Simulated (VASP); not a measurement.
# SiC (F-43m) in VASP: relaxation of cell and atoms with LDA

Aim: the relaxation of cell and atoms of SiC with LDA.

Program: VASP 6.6.1. These are calculated values, not measurements. Logs are shortened: lines on timing, memory, paths and dates and some standing lists are left out, and cuts for length are marked.

**1. The cell of the first run**

It takes space group F-43m (No. 216, cubic). Conventional cell: a = 4.354 Å, b = 4.354 Å, c = 4.354 Å, α = 90.00°, β = 90.00°, γ = 90.00°. Si (site symmetry -43m) has 4 C at 1.89 Å within 2.5 Å. Within 2.5 Å of C (site symmetry -43m) lie 4 Si at 1.89 Å.

**2. Relaxation of cell and atoms, LDA**

Input file INCAR:

```
PREC = Accurate
ENCUT = 600
EDIFF = 1E-7
ISMEAR = 0
SIGMA = 0.02
LREAL = F
LASPH = T
NELM = 120
ALGO = Normal
ISIF = 3
LWAVE = F
LCHARG = F
IBRION = 2
NSW = 100
EDIFFG = -0.002
GGA_COMPAT = F
NELMIN = 4
```

Input file KPOINTS:

```
Automatic mesh
0
Gamma
  8 8 8
```

Input file POSCAR:

```
SiC
1.0
    0.0000000000      2.1769966200      2.1769966200
    2.1769966200      0.0000000000      2.1769966200
    2.1769966200      2.1769966200      0.0000000000
Si C
1 1
Direct
    0.7500000000      0.7500000000      0.7500000000
    0.0000000000      0.0000000000      0.0000000000
```

Potentials or basis: VASP PAW LDA potentials, release 64 (Si, C).

Command:

```bash
$ cat potpaw_LDA.64/Si/POTCAR potpaw_LDA.64/C/POTCAR > POTCAR
$ mpirun -np 1 vasp_std > vasp.out
```

OUTCAR:

```text
PREC = Accurate
   ENCUT = 600
   EDIFF = 1E-7
   ISMEAR = 0
   LREAL = F
   LASPH = T
   NELM = 120
   ISIF = 3
   IBRION = 2
   NSW = 100
   EDIFFG = -0.002
   NELMIN = 4

 ion  position               nearest neighbor table
   1  0.750  0.750  0.750-   2 1.89   2 1.89   2 1.89   2 1.89
   2  0.000  0.000  0.000-   1 1.89   1 1.89   1 1.89   1 1.89

  LATTYP: Found a face centered cubic cell.
 ALAT       =     4.3539932400

  Lattice vectors:

 A1 = (   0.0000000000,   2.1769966200,   2.1769966200)
 A2 = (   2.1769966200,   0.0000000000,   2.1769966200)
 A3 = (   2.1769966200,   2.1769966200,   0.0000000000)

Analysis of symmetry for initial positions (statically):
=====================================================================
 Subroutine PRICEL returns:
 Original cell was already a primitive cell.

 Routine SETGRP: Setting up the symmetry group for a
 face centered cubic supercell.

 Subroutine GETGRP returns: Found 24 space group operations
 (whereof 24 operations were pure point group operations)
 out of a pool of 48 trial point group operations.

The static configuration has the point symmetry T_d .

Analysis of symmetry for dynamics (positions and initial velocities):
=====================================================================
 Subroutine PRICEL returns:
 Original cell was already a primitive cell.

 Routine SETGRP: Setting up the symmetry group for a
 face centered cubic supercell.

 Subroutine GETGRP returns: Found 24 space group operations
 (whereof 24 operations were pure point group operations)
 out of a pool of 48 trial point group operations.

The dynamic configuration has the point symmetry T_d .

 Subroutine INISYM returns: Found 24 space group operations
 (whereof 24 operations are pure point group operations),
 and found     1 'primitive' translations

----------------------------------------------------------------------------------------

                                     Primitive cell

  volume of cell :      20.6349

  direct lattice vectors                    reciprocal lattice vectors
     0.000000000  2.176996620  2.176996620    -0.229674220  0.229674220  0.229674220
     2.176996620  0.000000000  2.176996620     0.229674220 -0.229674220  0.229674220
     2.176996620  2.176996620  0.000000000     0.229674220  0.229674220 -0.229674220

  length of vectors
     3.078738145  3.078738145  3.078738145     0.397807418  0.397807418  0.397807418

  position of ions in fractional coordinates (direct lattice)
     0.750000000  0.750000000  0.750000000
     0.000000000  0.000000000  0.000000000

  ion indices of the primitive-cell ions
   primitive index   ion index
                 1           1
                 2           2

----------------------------------------------------------------------------------------

 KPOINTS: Automatic mesh

Automatic generation of k-mesh.
 Grid dimensions read from file:
 generate k-points for:    8    8    8

 Generating k-lattice:

  Cartesian coordinates                     Fractional coordinates (reciprocal lattice)
    -0.028709277  0.028709277  0.028709277     0.125000000  0.000000000  0.000000000
     0.028709277 -0.028709277  0.028709277     0.000000000  0.125000000  0.000000000
     0.028709277  0.028709277 -0.028709277     0.000000000  0.000000000  0.125000000

  Length of vectors
     0.049725927  0.049725927  0.049725927

  Shift w.r.t. Gamma in fractional coordinates (k-lattice)
     0.000000000  0.000000000  0.000000000

 Subroutine IBZKPT returns following result:
 ===========================================

 Found     29 irreducible k-points:

 Following reciprocal coordinates:
            Coordinates               Weight
  0.000000  0.000000  0.000000      1.000000
  0.125000  0.000000  0.000000      8.000000
  0.250000  0.000000  0.000000      8.000000
  0.375000  0.000000  0.000000      8.000000
  0.500000  0.000000  0.000000      4.000000
  0.125000  0.125000  0.000000      6.000000
[... 16 lines left out ...]
  0.500000  0.250000  0.125000     48.000000
 -0.375000  0.250000  0.125000     24.000000
 [... further k-points ...]
   k-points           NKPTS =     29   k-points in BZ     NKDIM =     29   number of bands    NBANDS=      8
   number of dos      NEDOS =    301   number of ions     NIONS =      2
   total plane-waves  NPLWV =  21952
   dimension x,y,z NGX =    28 NGY =   28 NGZ =   28
   dimension x,y,z NGXF=    56 NGYF=   56 NGZF=   56
   ions per type =               1   1
   NGX,Y,Z   is equivalent  to a cutoff of  15.12, 15.12, 15.12 a.u.
   NGXF,Y,Z  is equivalent  to a cutoff of  30.24, 30.24, 30.24 a.u.
 SYSTEM =  unknown system
   PREC   = accura    normal or accurate (medium, high low for compatibility)
   ISTART =      0    job   : 0-new  1-cont  2-samecut
   ICHARG =      2    charge: 1-file 2-atom 10-const
   ISPIN  =      1    spin polarized calculation?
   LNONCOLLINEAR =      F non collinear calculations
   LSORBIT =      F    spin-orbit coupling
   LASPH  =      T    aspherical Exc in radial PAW
   ENCUT  =  600.0 eV  44.10 Ry    6.64 a.u.   6.15  6.15  6.15*2*pi/ulx,y,z
   NELM   =    120;   NELMIN=  4; NELMDL= -5     # of ELM steps
   EDIFF  = 0.1E-06   stopping-criterion for ELM
   LREAL  =      F    real-space projection
   EDIFFG = -.2E-02   stopping-criterion for IOM
   NSW    =    100    number of steps for IOM
   IBRION =      2    ionic relax: 0-MD 1-quasi-New 2-CG
   NFREE  =      1    steps in history (QN), initial steepest desc. (CG)
   ISIF   =      3    stress and relaxation
   ISYM   =      2    0-nonsym 1-usesym 2-fastsym
   POTIM  = 0.5000    time-step for ionic-motion
   TEBEG  =    0.0;   TEEND  =   0.0 temperature during run
   PSTRESS=    0.0 pullay stress
   NELECT =       8.0000    total number of electrons
   NUPDOWN=      -1.0000    fix difference up-down
   EMIN   =  10.00;   EMAX   =-10.00  energy-range for DOS
   EFERMI =   0.00;   METHOD = LEGACY
   ISMEAR =     0;   SIGMA  =   0.02  broadening in eV -4-tet -1-fermi 0-gaus
   EFERMI_NEDOS =   21; number of points for ismear=-14 and -15
   IALGO  =     38    algorithm
   IMIX   =      4    mixing-type and parameters
     AMIX     =   0.40;   BMIX     =  1.00
     AMIX_MAG =   1.60;   BMIX_MAG =  1.00
  volume/ion in A,a.u.               =      10.32        69.63
  Fermi-wavevector in a.u.,A,eV,Ry     =   1.193723  2.255810 19.387972  1.424976
  Thomas-Fermi vector in A             =   2.329731
   LORBIT       =      0    0 simple, 1 ext, 2 COOP (PROOUT), +10 PAW based schemes
   GGA     = CA    functional components
   LHFCALC =     F    Hartree Fock is set to
   AEXX    =    0.0000 exact exchange contribution
   IVDW    =     0    specifies the selected vdW correction
   LEPSILON=     F    determine dielectric tensor
   LRPA    =     F    only Hartree local field effects (RPA)
 conjugate gradient relaxation of ions
 non-spin polarized calculation
 Gauss-broadening in eV      SIGMA  =   0.02
  energy-cutoff  :      600.00
  volume of cell :       20.63
 maximum number of plane-waves:       701
 NGX is ok and might be reduce to    28

--------------------------------------- Ionic step        1  -------------------------------------------

 number of electron       8.0000000 magnetization

 Free energy of the ion-electron system (eV)
  ---------------------------------------------------
  ext. energy  EPLUGINS =         0.00000000
  ---------------------------------------------------
  free energy    TOTEN  =       -16.64020545 eV

  energy without entropy =      -16.64020545  energy(sigma->0) =      -16.64020545

------------------------ aborting loop because EDIFF is reached ----------------------------------------

  FORCE on cell =-STRESS in cart. coord.  units (eV):
  Direction    XX          YY          ZZ          XY          YZ          ZX
  --------------------------------------------------------------------------------------
  -------------------------------------------------------------------------------------
  Total       -0.4624686     -0.4624686     -0.4624686      0.0000000     -0.0000000      0.0000000
  in kB      -35.9078649    -35.9078649    -35.9078649      0.0000000     -0.0000000      0.0000000
  external PRESSURE =     -35.9078649 kB  Pullay stress =       0.0000000 kB
[... 57 lines left out ...]
  energy  without entropy=      -16.6395279114  energy(sigma->0) =      -16.63952791

--------------------------------------- Ionic step        3  -------------------------------------------

 number of electron       8.0000000 magnetization

 Free energy of the ion-electron system (eV)
  ---------------------------------------------------
  ext. energy  EPLUGINS =         0.00000000
  ---------------------------------------------------
  free energy    TOTEN  =       -16.64397625 eV

  energy without entropy =      -16.64397625  energy(sigma->0) =      -16.64397625

 E-fermi :   8.4483     XC(G=0): -11.6370

 val. band max:        8.2783907327   @ k =   0.0000   0.0000   0.0000
 cond. band min:       9.5665190086   @ k =   0.5000   0.5000   0.0000
 fundamental gap:      1.2881282759
 Fermi energy:         8.4482609992

 k-point     1 :       0.0000    0.0000    0.0000
  band No.  band energies     occupation
      1      -7.1861      2.00000
      2       8.2784      2.00000
      3       8.2784      2.00000
      4       8.2784      2.00000
      5      14.7931      0.00000
      6      15.6015      0.00000
      7      15.6015      0.00000
      8      15.6015      0.00000
[... 243 lines left out ...]
 k-point    24 :      -0.3750    0.2500    0.1250
  band No.  band energies     occupation
      1      -2.8283      2.00000
      2       0.3488      2.00000
      3       4.5396      2.00000
      4       5.9817      2.00000
      5      13.4776      0.00000
      6      15.6055      0.00000
      7      18.4626      0.00000
      8      19.3026      0.00000

 [... further k-points ...]

------------------------ aborting loop because EDIFF is reached ----------------------------------------

  FORCE on cell =-STRESS in cart. coord.  units (eV):
  Direction    XX          YY          ZZ          XY          YZ          ZX
  --------------------------------------------------------------------------------------
  -------------------------------------------------------------------------------------
  Total       -0.0015557     -0.0015557     -0.0015557      0.0000000     -0.0000000      0.0000000
  in kB       -0.1227561     -0.1227561     -0.1227561      0.0000000     -0.0000000      0.0000000
  external PRESSURE =      -0.1227561 kB  Pullay stress =       0.0000000 kB
[... 17 lines left out ...]
  FREE ENERGIE OF THE ION-ELECTRON SYSTEM (eV)
  ---------------------------------------------------
  free  energy   TOTEN  =       -16.6439762501 eV

  energy  without entropy=      -16.6439762501  energy(sigma->0) =      -16.64397625

 reached required accuracy - stopping structural energy minimisation
```

Run time: 11 s. Hardware: 1 thread of Intel Xeon 8481C, shared host; peak memory 0.14 GiB.

What came out:

| Item | Value |
| --- | --- |
| Free energy | -16.6440 eV |
| Relaxed volume | 10.15 Å³/atom |
| Relaxed cell | a = 3.062 Å, b = 3.062 Å, c = 3.062 Å, α = 60.00°, β = 60.00°, γ = 60.00° |
| Space group after relaxing (to 0.1 Å) | F-43m (No. 216) |
| Energy gained by relaxing | 1.9 meV/atom |
| Ionic steps | 3 |
| Pressure after relaxing | 0.0 GPa |
| Band gap on the k mesh | 1.29 eV (least direct gap 4.52 eV) |

Step by step:
```
step  energy change (eV)  largest force (eV/Å)  pressure (GPa)  volume (Å³)
   1              0.0000                0.0000           -3.59        20.63
   2              0.0007                0.0000            4.12        19.95
   3             -0.0038                0.0000           -0.01        20.30
```

Final structure:
```xyz
2
Lattice="0.0000 2.1653 2.1653 2.1653 0.0000 2.1653 2.1653 2.1653 0.0000" Properties=species:S:1:pos:R:3 pbc="T T T"
Si    3.2479    3.2479    3.2479
C     0.0000    0.0000    0.0000
```

A k mesh can miss the band edges.
